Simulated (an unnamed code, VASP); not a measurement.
WSe2 in VASP and in the unnamed code

```xyz
3
Lattice="3.3179 0.0000 0.0000 -1.6590 2.8734 0.0000 0.0000 0.0000 16.6581" Properties=species:S:1:pos:R:3 pbc="T T T"
W    -0.0437   -0.0758    0.0000
Se    0.0000    1.9156    1.6623
Se    0.0000    1.9156   14.9959
```

Change from the starting cell: all W atoms moved +0.087 Å, as atom 1 towards its neighbour atom 1 (W) at 3.318 Å.

Alike in both runs: task single point; functional PBEsol; dispersion D3(BJ); k mesh 12 × 12 × 2; occupations gaussian, width 0.05 eV; no spin polarisation.

|  | VASP | unnamed code |
| --- | --- | --- |
| version | VASP 6.6.1 | unnamed code |
| potentials or method | VASP PAW PBE potentials, release 64 (W_sv, Se) | scalar-relativistic, plane waves, PAW |
| plane-wave cutoff (eV) | 520 | 420 |
| valence electrons in the cell | 26 | 46 |

The unnamed code gave:

```
gap on the k mesh at the Fermi level (eV) : 1.51
least direct gap on the mesh (eV)         : 1.51
rms of the force components (eV/Å)        : 0.651
```

What did VASP give for the same quantities?

gap on the k mesh at the Fermi level (eV): 1.51; least direct gap on the mesh (eV): 1.51; rms of the force components (eV/Å): 0.652.

VASP's potentials were made for PBE, not for PBEsol. Atom by atom the forces differ by 0.027 eV/Å (rms over components). VASP's potentials hold 26 valence electrons a cell and the unnamed code's 46, so a difference there can come from the potentials and not from the codes.

Spin-orbit coupling is off throughout.

Run times:

- unnamed code: 47 s of wall time on 1 thread of an Arm Neoverse V1, started by `dft run input.yaml --threads 1 --pin off --max-ram 2560MiB --backend cpu --events-out ev --progress --plain --runs-dir out`.

Each run was timed once on a shared host, so it is rough. A run may also have computed things that aren't shown. The unnamed code was a development build.
